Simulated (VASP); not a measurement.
Si4BW: single point with PBE

Si4BW:

```
CELL_PARAMETERS angstrom
0.00000 3.56579 3.56579
3.56579 0.00000 3.56579
3.56579 3.56579 0.00000
ATOMIC_POSITIONS crystal
Si 0.87512 0.37496 0.37496
Si 0.37496 0.37496 0.37496
Si 0.37496 0.87512 0.37496
Si 0.37496 0.37496 0.87512
B 0.75000 0.75000 0.75000
W 0.00000 0.00000 0.00000
```

The cell was generated, and may not be a known phase.

* Program: VASP 6.6.1
* Task: single point
* Functional: PBE
* Potentials or basis: VASP PAW PBE potentials, release 64 (Si, B, W_sv)
* Cutoff: 500 eV
* k mesh: 4 × 4 × 4
* Occupations: gaussian, width 0.1 eV
* Spin: no spin polarisation
* Dipole correction: no
* Further INCAR settings: ALGO = Normal; EDIFF = 1e-06; NBANDS = 26

- Pressure: -15.5 GPa
- Largest force: 0.097 eV/Å
- Band gap on the k mesh: zero (an odd number of electrons rules out a gap without spin polarisation)

Forces in eV/Å, atoms in the order of the input:
```
Si   0.056 -0.056 -0.056
Si   0.056  0.056  0.056
Si  -0.056  0.056 -0.056
Si  -0.056 -0.056  0.056
B    0.000  0.000  0.000
W    0.000  0.000  0.000
```

Levels at points of the mesh, in eV from the Fermi level:
| k point | band 14 | band 15 | band 16 | band 17 | band 18 | band 19 |
| --- | --- | --- | --- | --- | --- | --- |
| (0.00, 0.00, 0.00) | -3.73 | -3.73 | -0.30 | -0.30 | -0.30 | 1.23 |
| (0.50, 0.00, 0.00) | -2.27 | -0.75 | 0.03 | 0.56 | 0.56 | 0.92 |
| (0.50, 0.50, 0.00) | -1.56 | -1.25 | 0.29 | 0.57 | 0.87 | 0.87 |

It took 36 s on 1 thread of Intel Xeon 8481C, on a shared host, peak memory 0.24 GiB.

Caveat: the k points lie up to 0.38 Å⁻¹ apart, too coarse for converged energies and pressures of a metal; spin-orbit coupling is left out, which moves the levels of the heavy elements; an odd number of electrons without spin polarisation forces a metal; a magnetic or distorted state may lie lower.
